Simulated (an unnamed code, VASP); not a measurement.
## C: VASP beside the unnamed code

```xyz
4
Lattice="1.2224 0.7058 6.9013 -1.2224 0.7058 6.9013 0.0000 -1.4115 6.9013" Properties=species:S:1:pos:R:3 pbc="T T T"
C     0.0000    0.0000   19.0422
C     0.0000    0.0000    5.2391
C     0.0000    0.0000   15.4649
C     0.0000    0.0000    1.6618
```

Alike in both runs: functional LDA; k mesh 18 × 18 × 18; occupations gaussian, width 0.01 eV; no spin polarisation.

The unnamed code relaxed the structure, and its values are those at the end. VASP's run is a single point on that final structure, the one shown.

|  | VASP | unnamed code |
| --- | --- | --- |
| version | VASP 6.6.1 | unnamed code |
| potentials or method | VASP PAW LDA potentials, release 64 (C) | scalar-relativistic, plane waves, PAW |
| plane-wave cutoff (eV) | 520 | 420 |
| valence electrons in the cell | 16 | 16 |

```tsv
	VASP	unnamed code	unnamed code less VASP
gap on the k mesh at the Fermi level (eV)	0.23	0.23	0.000
least direct gap on the mesh (eV)	0.23	0.23	0.000
pressure (GPa)	0.8	0.0	-0.78
```

LDA's correlation is that of Perdew and Zunger in VASP and of Perdew and Wang (1992) in the unnamed code.

Run times:

|  | VASP | unnamed code |
| --- | --- | --- |
| wall time | not given | 140 s |
| run on | 1 core | 2 threads |
| processor | Intel Xeon 6975P-C (Granite Rapids) | AMD EPYC 7R13 (Zen 3) |
| launch command | `mpirun -np 1 vasp_std > vasp.out` | `dft run input.yaml --threads 2 --pin off --max-ram 5120MiB --backend cpu --events-out ev --progress --plain --runs-dir out` |

Each time is that of a single run on a host shared with other jobs, which can slow it. The unnamed code's time covers its whole relaxation, of 22 steps. The unnamed code was a development build.
